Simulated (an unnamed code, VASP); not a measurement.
# BeAu3: VASP beside the unnamed code

```
Be Au
1.0
     4.01171    0.00000    0.00000
     0.00000    4.01171    0.00000
     0.00000    0.00000    4.01171
Be Au
1 3
Direct
  0.00828 0.00822 0.01599
  0.00954 0.49222 0.49868
  0.48644 0.00002 0.47329
  0.48171 0.47848 0.01907
```

Alike in both runs: task single point; functional r2SCAN; k mesh 4 × 4 × 4; no spin polarisation.

|  | VASP | unnamed code |
| --- | --- | --- |
| version | VASP 6.6.1 | unnamed code |
| potentials or method | VASP PAW PBE potentials, release 64 (Be, Au), cutoff 520 eV | plane waves, PAW |
| occupations | methfessel-paxton of order 1, width 0.1 eV | methfessel-paxton of order 1 |
| valence electrons in the cell | 35 | 59 |

|  | VASP | unnamed code | unnamed code less VASP |
| --- | --- | --- | --- |
| pressure (GPa) | -1.4 | -1.5 | -0.16 |
| traceless stress, the component that is largest in VASP (GPa) | -1.43 | -1.42 | +0.003 |
| rms of the force components (eV/Å) | 0.778 | 0.771 | -0.0069 |

VASP's potentials were made for PBE, not for r2SCAN. Atom by atom the forces differ by 0.007 eV/Å (rms over components). VASP's potentials hold 35 valence electrons a cell and the unnamed code's 59, so a difference there can come from the potentials and not from the codes. The unnamed code's warnings: stress scf threshold loose.

The k mesh is coarse, so the values compare programs but aren't converged. Spin-orbit coupling is off throughout.
